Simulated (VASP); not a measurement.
**GeAu2: single point with PBE**

GeAu2:

```
Ge Au
1.0
     0.00000    3.92459    3.92459
     3.92459    0.00000    3.92459
     3.92459    3.92459    0.00000
Ge Au
2 4
Cartesian
  3.9246 3.9246 3.9246
  5.8869 5.8869 5.8869
  0.9811 0.9811 0.9811
  0.9811 2.9434 2.9434
  2.9434 2.9434 0.9811
  2.9434 0.9811 2.9434
```

| Property | Result |
| --- | --- |
| Program | VASP 6.6.1 |
| Task | single point |
| Functional | PBE |
| Potentials or basis | VASP PAW PBE potentials, release 64 (Ge_d, Au) |
| Cutoff | 520 eV |
| k mesh | 8 × 8 × 8 |
| Occupations | gaussian, width 0.01 eV |
| Spin | no spin polarisation |
| Dipole correction | no |
| Further INCAR settings | ALGO = Normal; EDIFF = 1e-06; NBANDS = 45 |

| Property | Result |
| --- | --- |
| Pressure | -0.2 GPa |
| Band gap on the k mesh | 0.10 eV (least direct gap 0.21 eV) |

Levels at points of the mesh, in eV from the valence-band top:
```csv
k point,band 33,band 34,band 35,band 36,band 37,band 38,band 39,band 40
"(0.00, 0.00, 0.00)",-1.07,-0.89,-0.89,-0.89,0.76,1.10,1.10,1.10
"(0.50, 0.00, 0.00)",-1.72,-1.07,-0.83,-0.83,1.39,1.49,1.49,3.14
"(0.50, 0.50, 0.00)",-2.63,-2.63,-0.61,-0.61,2.31,2.31,3.68,3.68
```

Wall time 89 s on 1 thread of AMD EPYC 9R45 96-Core Processor (Zen 5) (shared host), peak memory 0.28 GiB.

Caveat: spin-orbit coupling is left out, which moves the levels of the heavy elements. A k mesh can miss the band edges.
